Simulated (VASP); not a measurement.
# BaTiO3 (m.bA) (Pm-3m) in VASP: single point with PBE

Aim: the single point of BaTiO3 (m.bA) with PBE.

Program: VASP 6.6.1. These are calculated values, not measurements. Logs are shortened: lines on timing, memory, paths and dates and some standing lists are left out, and cuts for length are marked.

## (1) The cell of the first run

The structure is cubic, space group Pm-3m (No. 221). Conventional cell: a = 4.019 Å, b = 4.019 Å, c = 4.019 Å, α = 90.00°, β = 90.00°, γ = 90.00°. Within 3.7 Å of Ba (site symmetry m-3m) lie 12 O at 2.84 Å and 8 Ti at 3.48 Å. Within 2.7 Å of Ti (site symmetry m-3m) lie 6 O at 2.01 Å. O (site symmetry 4/mmm) has 2 Ti at 2.01 Å within 2.7 Å.

## (2) Single point, PBE

INCAR

```
SYSTEM = BaTiO3
PREC = Accurate ; ENCUT = 600
EDIFF = 1E-6 ; ISMEAR = 0
SIGMA = 0.02 ; LREAL = .FALSE.
LASPH = .TRUE. ; NELM = 120
ALGO = Normal ; ISIF = 2
LWAVE = .FALSE. ; LCHARG = .FALSE.
GGA = PE ; NBANDS = 28
GGA_COMPAT = .FALSE.
```

KPOINTS

```
regular mesh
0
G
  8 8 8
  0 0 0
```

POSCAR

```
BaTiO3
1.0
    4.0194532082      0.0000000000      0.0000000000
    0.0000000000      4.0194532082      0.0000000000
    0.0000000000      0.0000000000      4.0194532082
Ba Ti O
1 1 3
Direct
    0.0000000000      0.0000000000      0.0000000000
    0.5000000000      0.5000000000      0.5000000000
    0.5000000000      0.5000000000      0.0000000000
    0.0000000000      0.5000000000      0.5000000000
    0.5000000000      0.0000000000      0.5000000000
```

Potentials or basis: VASP PAW PBE potentials, release 64 (Ba_sv, Ti_sv, O).

Command:

```sh
> cat potpaw_PBE.64/Ba_sv/POTCAR potpaw_PBE.64/Ti_sv/POTCAR potpaw_PBE.64/O/POTCAR > POTCAR
> mpirun -np 1 vasp_std > vasp.out
```

OUTCAR:

```text
SYSTEM = BaTiO3
   PREC = Accurate
   ENCUT = 600
   EDIFF = 1E-6
   ISMEAR = 0
   LREAL = .FALSE.
   LASPH = .TRUE.
   NELM = 120
   ISIF = 2
   GGA = PE

 ion  position               nearest neighbor table
   1  0.000  0.000  0.000-   3 2.84   4 2.84   5 2.84   4 2.84   5 2.84   3 2.84   4 2.84   4 2.84
                             3 2.84   5 2.84   5 2.84   3 2.84   2 3.48   2 3.48   2 3.48   2 3.48
   2  0.500  0.500  0.500-   3 2.01   4 2.01   5 2.01   3 2.01   5 2.01   4 2.01   1 3.48   1 3.48
                             1 3.48   1 3.48   1 3.48   1 3.48   1 3.48   1 3.48
   3  0.500  0.500  0.000-   2 2.01   2 2.01   1 2.84   1 2.84   1 2.84   1 2.84
   4  0.000  0.500  0.500-   2 2.01   2 2.01   1 2.84   1 2.84   1 2.84   1 2.84
   5  0.500  0.000  0.500-   2 2.01   2 2.01   1 2.84   1 2.84   1 2.84   1 2.84

  LATTYP: Found a simple cubic cell.
 ALAT       =     4.0194532082

  Lattice vectors:

 A1 = (   4.0194532082,   0.0000000000,   0.0000000000)
 A2 = (   0.0000000000,   4.0194532082,   0.0000000000)
 A3 = (   0.0000000000,   0.0000000000,   4.0194532082)

Analysis of symmetry for initial positions (statically):
=====================================================================
 Subroutine PRICEL returns:
 Original cell was already a primitive cell.

 Routine SETGRP: Setting up the symmetry group for a
 simple cubic supercell.

 Subroutine GETGRP returns: Found 48 space group operations
 (whereof 48 operations were pure point group operations)
 out of a pool of 48 trial point group operations.

The static configuration has the point symmetry O_h .

Analysis of symmetry for dynamics (positions and initial velocities):
=====================================================================
 Subroutine PRICEL returns:
 Original cell was already a primitive cell.

 Routine SETGRP: Setting up the symmetry group for a
 simple cubic supercell.

 Subroutine GETGRP returns: Found 48 space group operations
 (whereof 48 operations were pure point group operations)
 out of a pool of 48 trial point group operations.

The dynamic configuration has the point symmetry O_h .

 Subroutine INISYM returns: Found 48 space group operations
 (whereof 48 operations are pure point group operations),
 and found     1 'primitive' translations

----------------------------------------------------------------------------------------

                                     Primitive cell

  volume of cell :      64.9383

  direct lattice vectors                    reciprocal lattice vectors
     4.019453208  0.000000000  0.000000000     0.248790059  0.000000000  0.000000000
     0.000000000  4.019453208  0.000000000     0.000000000  0.248790059  0.000000000
     0.000000000  0.000000000  4.019453208     0.000000000  0.000000000  0.248790059

  length of vectors
     4.019453208  4.019453208  4.019453208     0.248790059  0.248790059  0.248790059

  position of ions in fractional coordinates (direct lattice)
     0.000000000  0.000000000  0.000000000
     0.500000000  0.500000000  0.500000000
     0.500000000  0.500000000  0.000000000
     0.000000000  0.500000000  0.500000000
     0.500000000  0.000000000  0.500000000

  ion indices of the primitive-cell ions
   primitive index   ion index
                 1           1
                 2           2
                 3           3
                 4           4
                 5           5

----------------------------------------------------------------------------------------

 KPOINTS: regular mesh

Automatic generation of k-mesh.
 Grid dimensions read from file:
 generate k-points for:    8    8    8

 Generating k-lattice:

  Cartesian coordinates                     Fractional coordinates (reciprocal lattice)
     0.031098757  0.000000000  0.000000000     0.125000000  0.000000000  0.000000000
     0.000000000  0.031098757  0.000000000     0.000000000  0.125000000  0.000000000
     0.000000000  0.000000000  0.031098757     0.000000000  0.000000000  0.125000000

  Length of vectors
     0.031098757  0.031098757  0.031098757

  Shift w.r.t. Gamma in fractional coordinates (k-lattice)
     0.000000000  0.000000000  0.000000000

 Subroutine IBZKPT returns following result:
 ===========================================

 Found     35 irreducible k-points:

 Following reciprocal coordinates:
            Coordinates               Weight
  0.000000  0.000000  0.000000      1.000000
  0.125000  0.000000  0.000000      6.000000
  0.250000  0.000000  0.000000      6.000000
  0.375000  0.000000  0.000000      6.000000
  0.500000  0.000000  0.000000      3.000000
  0.125000  0.125000  0.000000     12.000000
[... 16 lines left out ...]
  0.375000  0.375000  0.125000     24.000000
  0.500000  0.375000  0.125000     24.000000
 [... further k-points ...]
   k-points           NKPTS =     35   k-points in BZ     NKDIM =     35   number of bands    NBANDS=     28
   number of dos      NEDOS =    301   number of ions     NIONS =      5
   total plane-waves  NPLWV =  32768
   dimension x,y,z NGX =    32 NGY =   32 NGZ =   32
   dimension x,y,z NGXF=    64 NGYF=   64 NGZF=   64
   ions per type =               1   1   3
   NGX,Y,Z   is equivalent  to a cutoff of  13.24, 13.24, 13.24 a.u.
   NGXF,Y,Z  is equivalent  to a cutoff of  26.47, 26.47, 26.47 a.u.
 SYSTEM =  BaTiO3
   PREC   = accura    normal or accurate (medium, high low for compatibility)
   ISTART =      0    job   : 0-new  1-cont  2-samecut
   ICHARG =      2    charge: 1-file 2-atom 10-const
   ISPIN  =      1    spin polarized calculation?
   LNONCOLLINEAR =      F non collinear calculations
   LSORBIT =      F    spin-orbit coupling
   LASPH  =      T    aspherical Exc in radial PAW
   ENCUT  =  600.0 eV  44.10 Ry    6.64 a.u.   8.03  8.03  8.03*2*pi/ulx,y,z
   NELM   =    120;   NELMIN=  2; NELMDL= -5     # of ELM steps
   EDIFF  = 0.1E-05   stopping-criterion for ELM
   LREAL  =      F    real-space projection
   EDIFFG = 0.1E-04   stopping-criterion for IOM
   NSW    =      0    number of steps for IOM
   IBRION =     -1    ionic relax: 0-MD 1-quasi-New 2-CG
   NFREE  =      0    steps in history (QN), initial steepest desc. (CG)
   ISIF   =      2    stress and relaxation
   ISYM   =      2    0-nonsym 1-usesym 2-fastsym
   POTIM  = 0.5000    time-step for ionic-motion
   TEBEG  =    0.0;   TEEND  =   0.0 temperature during run
   PSTRESS=    0.0 pullay stress
   NELECT =      40.0000    total number of electrons
   NUPDOWN=      -1.0000    fix difference up-down
   EMIN   =  10.00;   EMAX   =-10.00  energy-range for DOS
   EFERMI =   0.00;   METHOD = LEGACY
   ISMEAR =     0;   SIGMA  =   0.02  broadening in eV -4-tet -1-fermi 0-gaus
   EFERMI_NEDOS =   21; number of points for ismear=-14 and -15
   IALGO  =     38    algorithm
   IMIX   =      4    mixing-type and parameters
     AMIX     =   0.40;   BMIX     =  1.00
     AMIX_MAG =   1.60;   BMIX_MAG =  1.00
  volume/ion in A,a.u.               =      12.99        87.65
  Fermi-wavevector in a.u.,A,eV,Ry     =   1.392925  2.632247 26.398583  1.940241
  Thomas-Fermi vector in A             =   2.516621
   LORBIT       =      0    0 simple, 1 ext, 2 COOP (PROOUT), +10 PAW based schemes
   GGA     = PE    functional components
   LHFCALC =     F    Hartree Fock is set to
   AEXX    =    0.0000 exact exchange contribution
   IVDW    =     0    specifies the selected vdW correction
   LEPSILON=     F    determine dielectric tensor
   LRPA    =     F    only Hartree local field effects (RPA)
 non-spin polarized calculation
 Gauss-broadening in eV      SIGMA  =   0.02
  energy-cutoff  :      600.00
  volume of cell :       64.94
 maximum number of plane-waves:      2216
   NGX = 17   NGY = 17   NGZ = 17

 number of electron      40.0000005 magnetization

 Free energy of the ion-electron system (eV)
  ---------------------------------------------------
  ext. energy  EPLUGINS =         0.00000000
  ---------------------------------------------------
  free energy    TOTEN  =       -39.98849550 eV

  energy without entropy =      -39.98849550  energy(sigma->0) =      -39.98849550

 E-fermi :   3.9795     XC(G=0): -11.1931

 val. band max:        3.7350273729   @ k =   0.5000   0.5000   0.5000
 cond. band min:       5.4552428973   @ k =   0.0000   0.0000   0.0000
 fundamental gap:      1.7202155244
 Fermi energy:         3.9794679056

 k-point     1 :       0.0000    0.0000    0.0000
  band No.  band energies     occupation
      1     -52.9558      2.00000
      2     -29.1603      2.00000
      3     -29.1603      2.00000
      4     -29.1603      2.00000
      5     -21.1069      2.00000
      6     -13.1290      2.00000
[... 20 lines left out ...]
     27       8.7726      0.00000
     28      10.9822      0.00000

 k-point     2 :       0.1250    0.0000    0.0000
  band No.  band energies     occupation
      1     -52.9557      2.00000
      2     -29.1675      2.00000
      3     -29.1600      2.00000
      4     -29.1600      2.00000
      5     -21.0909      2.00000
      6     -13.1345      2.00000
[... 20 lines left out ...]
     27       9.0759      0.00000
     28      11.3547      0.00000

 k-point     3 :       0.2500    0.0000    0.0000
  band No.  band energies     occupation
      1     -52.9553      2.00000
      2     -29.1848      2.00000
      3     -29.1594      2.00000
      4     -29.1594      2.00000
      5     -21.0519      2.00000
      6     -13.1912      2.00000
[... 20 lines left out ...]
     27       9.8736      0.00000
     28      12.0458      0.00000

 k-point     4 :       0.3750    0.0000    0.0000
  band No.  band energies     occupation
      1     -52.9550      2.00000
      2     -29.2021      2.00000
      3     -29.1587      2.00000
      4     -29.1587      2.00000
      5     -21.0121      2.00000
      6     -13.2877      2.00000
[... 578 lines left out ...]
     27      12.0174      0.00000
     28      12.1701      0.00000

 k-point    23 :       0.3750    0.3750    0.1250
  band No.  band energies     occupation
      1     -52.9541      2.00000
      2     -29.1994      2.00000
      3     -29.1991      2.00000
      4     -29.1642      2.00000
      5     -20.9357      2.00000
      6     -12.8535      2.00000
[... 20 lines left out ...]
     27      11.9215      0.00000
     28      12.5413      0.00000

 k-point    24 :       0.5000    0.3750    0.1250
  band No.  band energies     occupation
      1     -52.9539      2.00000
      2     -29.2062      2.00000
      3     -29.1988      2.00000
      4     -29.1639      2.00000
      5     -20.9244      2.00000
      6     -12.7982      2.00000
[... 20 lines left out ...]
     27      11.8656      0.00000
     28      12.6595      0.00000

 [... further k-points ...]

------------------------ aborting loop because EDIFF is reached ----------------------------------------

  FORCE on cell =-STRESS in cart. coord.  units (eV):
  Direction    XX          YY          ZZ          XY          YZ          ZX
  --------------------------------------------------------------------------------------
  -------------------------------------------------------------------------------------
  Total        0.6182958      0.6182958      0.6182958     -0.0000000     -0.0000000      0.0000000
  in kB       15.2547789     15.2547789     15.2547789     -0.0000000     -0.0000000      0.0000000
  external PRESSURE =      15.2547789 kB  Pullay stress =       0.0000000 kB

 VOLUME and BASIS-vectors are now :
 -----------------------------------------------------------------------------
  energy-cutoff  :      600.00
  volume of cell :       64.94
      direct lattice vectors                 reciprocal lattice vectors
     4.019453208  0.000000000  0.000000000     0.248790059  0.000000000  0.000000000
     0.000000000  4.019453208  0.000000000     0.000000000  0.248790059  0.000000000
     0.000000000  0.000000000  4.019453208     0.000000000  0.000000000  0.248790059

 POSITION                                       TOTAL-FORCE (eV/Angst)
 -----------------------------------------------------------------------------------
      0.00000      0.00000      0.00000         0.000000      0.000000      0.000000
      2.00973      2.00973      2.00973         0.000000      0.000000      0.000000
      2.00973      2.00973      0.00000         0.000000      0.000000      0.000000
      0.00000      2.00973      2.00973         0.000000      0.000000      0.000000
      2.00973      0.00000      2.00973         0.000000      0.000000      0.000000
 -----------------------------------------------------------------------------------
    total drift:                                0.000000     -0.000000     -0.000000

  FREE ENERGIE OF THE ION-ELECTRON SYSTEM (eV)
  ---------------------------------------------------
  free  energy   TOTEN  =       -39.9884955018 eV

  energy  without entropy=      -39.9884955018  energy(sigma->0) =      -39.98849550
```

It took 50 s on 1 thread of Intel Xeon 6975P-C, shared host; peak memory 0.23 GiB.

Results:

```
Free energy            : -39.9885 eV
Pressure               : 1.5 GPa
Band gap on the k mesh : 1.72 eV, indirect (least direct gap 1.88 eV)
```

Caveat: spin-orbit coupling is left out, which moves the levels of the heavy elements. A k mesh can miss the band edges.
